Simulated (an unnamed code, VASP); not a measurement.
# CdS in VASP and in the unnamed code

```
Cd S
1.0
     0.00000    2.91650    2.91650
     2.91650    0.00000    2.91650
     2.91650    2.91650    0.00000
Cd S
1 1
Cartesian
  0.0000 0.0000 0.0000
  4.3748 4.3748 4.3748
```

Alike in both runs: task relaxation of cell and atoms; functional r2SCAN; k mesh 8 × 8 × 8; no spin polarisation.

|  | VASP | unnamed code |
| --- | --- | --- |
| version | VASP 6.6.1 | unnamed code |
| potentials or method | VASP PAW PBE potentials, release 64 (Cd, S) | PAW with the unnamed code's default frozen-core files, scalar-relativistic |
| plane-wave cutoff (eV) | 600 | 500 |
| occupations | gaussian, width 0.01 eV | fixed |
| valence electrons in the cell | 18 | 26 |

|  | VASP | unnamed code | unnamed code less VASP |
| --- | --- | --- | --- |
| gap on the k mesh at the Fermi level, each at its own relaxed structure (eV) | 1.53 | 1.54 | +0.013 |
| relaxed volume (Å³/atom) | 25.49 | 25.39 | -0.100 |
| relaxed length of the cell vector where the two differ most in proportion (Å) | 4.162 | 4.157 | -0.0055 |

VASP's potentials were made for PBE, not for r2SCAN. VASP's potentials hold 18 valence electrons a cell and the unnamed code's 26, so a difference there can come from the potentials and not from the codes. The unnamed code's warnings: stress scf threshold loose.

Run times:

|  | VASP | unnamed code |
| --- | --- | --- |
| wall time | not given | 11 s |
| run on | 1 core | 1 thread |
| processor | AMD EPYC 7R43 (Zen 3) | Intel Xeon 6975P-C (Granite Rapids) |
| launch command | `mpirun -np 1 vasp_std > vasp.out` | `dft run input.yaml --threads 1 --pin off --max-ram 3072MiB --backend cpu --events-out ev --progress --plain --runs-dir out` |

Each run was timed once on a shared host, so it is rough. The unnamed code's time covers its whole relaxation, of 3 steps. The unnamed code was a development build.
